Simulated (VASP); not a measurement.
Wanted: the native input for a VASP 6.6.1 run.

| Quantity | Value |
| --- | --- |
| Task | relaxation of cell and atoms |
| Functional | PBE |
| Potentials or basis | VASP PAW PBE potentials, release 64 (Pb_d, Se) |
| Cutoff | 600 eV |
| k mesh | 6 × 6 × 4 |
| Occupations | gaussian, width 0.02 eV |
| Spin | no spin polarisation |
| Dipole correction | no |
| Further INCAR settings | ALGO = Normal; EDIFF = 1e-06; IBRION = 2; EDIFFG = -0.01; NSW = 100; ISIF = 3 |

The structure of PbSe lies in POSCAR:

```
PbSe
1.0
    4.2672174000      0.0000000000      0.0000000000
   -2.1336087000      3.6955186000      0.0000000000
    0.0000000000      0.0000000000      7.9276944000
Pb Se
2 2
Direct
    0.6666667000      0.3333333000      0.2278590000
    0.3333333000      0.6666667000      0.7278590000
    0.0000000000      0.0000000000      0.5219900000
    0.0000000000      0.0000000000      0.0219900000
```

The cell was generated, and may not be a known phase.

The input as run:

INCAR

```
PREC     = Accurate       # precision mode
ENCUT    = 600            # plane-wave cutoff, eV
EDIFF    = 1E-6           # SCF threshold, eV
ISMEAR   = 0              # smearing method
SIGMA    = 0.02           # smearing width, eV
LREAL    = F              # projectors in reciprocal space
LASPH    = T              # aspherical terms in the spheres
NELM     = 60             # most SCF steps
ALGO     = Normal         # electronic algorithm
ISIF     = 3              # what is computed and relaxed
LWAVE    = F              # write WAVECAR
LCHARG   = F              # write CHGCAR
GGA      = PE             # functional
IBRION   = 2              # ionic algorithm
NSW      = 100            # ionic steps
EDIFFG   = -0.01          # ionic threshold
```

KPOINTS

```
Automatic mesh
0
Gamma
  6 6 4
```

Potentials or basis: VASP PAW PBE potentials, release 64 (Pb_d, Se).

Command:

```bash
$ cat potpaw_PBE.64/Pb_d/POTCAR potpaw_PBE.64/Se/POTCAR > POTCAR
$ mpirun -np 1 vasp_std > vasp.out
```

It gave:

```json
{
 "Pressure after relaxing": "0.0 GPa",
 "Largest force after relaxing": "0.004 eV/Å",
 "Band gap on the k mesh": "0.72 eV"
}
```

Caveat: the relaxation stopped at its first step, so nothing moved; spin-orbit coupling is left out, which moves the levels of the heavy elements.

Wall time 71 s on 1 thread of Oxide Virtual Turin-like Processor (shared host), peak memory 0.27 GiB.
